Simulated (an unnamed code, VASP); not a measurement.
# Two plane-wave programs on As

File INCAR:

```
ALGO = Normal
EDIFF = 1E-7
ENCUT = 520
ISIF = 2
ISMEAR = -1
LASPH = T
LCHARG = F
LREAL = F
LWAVE = F
NBANDS = 14
NELM = 80
PREC = Accurate
SIGMA = 0.1
```

Contents of KPOINTS:

```
k-points
0
Gamma
  9 9 13
```

File POSCAR:

```
As
1.0
    4.8752868536      0.0000000000      0.0000000000
   -2.4376434268      4.2221222659      0.0000000000
    0.0000000000      0.0000000000      2.8373021203
As
3
Direct
    1.0000000000      1.0000000000      0.0000000000
    0.3333333333      0.6666666667      0.5000000000
    0.6666666667      0.3333333333      0.5000000000
```

Input for the unnamed code:

```yaml
crystal:
  lattice:
    - [4.8752868536, 0.0, 0.0]
    - [-2.4376434268, 4.2221222659, 0.0]
    - [0.0, 0.0, 2.8373021203]
  atoms:
    - { symbol: As, position: [1.0, 1.0, 0.0] }
    - { symbol: As, position: [0.3333333333, 0.6666666667, 0.5] }
    - { symbol: As, position: [0.6666666667, 0.3333333333, 0.5] }
hamiltonian:
  xc: lda
  pseudopotentials:
    kind: paw
    paw:
      As: "pseudopotentials/As.paw"
basis:
  ecutwfc: 420
  fft_grid_basis: typed
kpoints:
  mp_grid: { grid: [9, 9, 13], shift: [0, 0, 0] }
magnetization:
  spin_polarized: false
scf:
  occupations: { method: fermi_dirac, width: 0.1 }
  lower_state_search: "off"
output:
  stress: true
```

Alike in both runs: task single point; functional LDA; k mesh 9 × 9 × 13; occupations fermi-dirac, width 0.1 eV; no spin polarisation.

|  | VASP | unnamed code |
| --- | --- | --- |
| version | VASP 6.6.1 | unnamed code |
| potentials or method | VASP PAW LDA potentials, release 64 (As), cutoff 520 eV | plane waves (420 eV) with PAW, scalar-relativistic |
| valence electrons in the cell | 15 | 45 |

|  | VASP | unnamed code | unnamed code less VASP |
| --- | --- | --- | --- |
| pressure (GPa) | -5.7 | -5.9 | -0.17 |
| traceless stress, the component that is largest in VASP (GPa) | 0.83 | 0.77 | -0.063 |

LDA's correlation is that of Perdew and Zunger in VASP and of Perdew and Wang (1992) in the unnamed code. VASP's potentials hold 15 valence electrons a cell and the unnamed code's 45, so a difference there can come from the potentials and not from the codes.

Time and hardware:

- unnamed code: 3 s of wall time on 2 threads of an Intel Xeon Platinum 8488C (Sapphire Rapids).

Each run was timed once on a host shared with other jobs, which can slow it. A run may also have computed things that aren't shown. The unnamed code was a development build. These times show the scale of the cost.
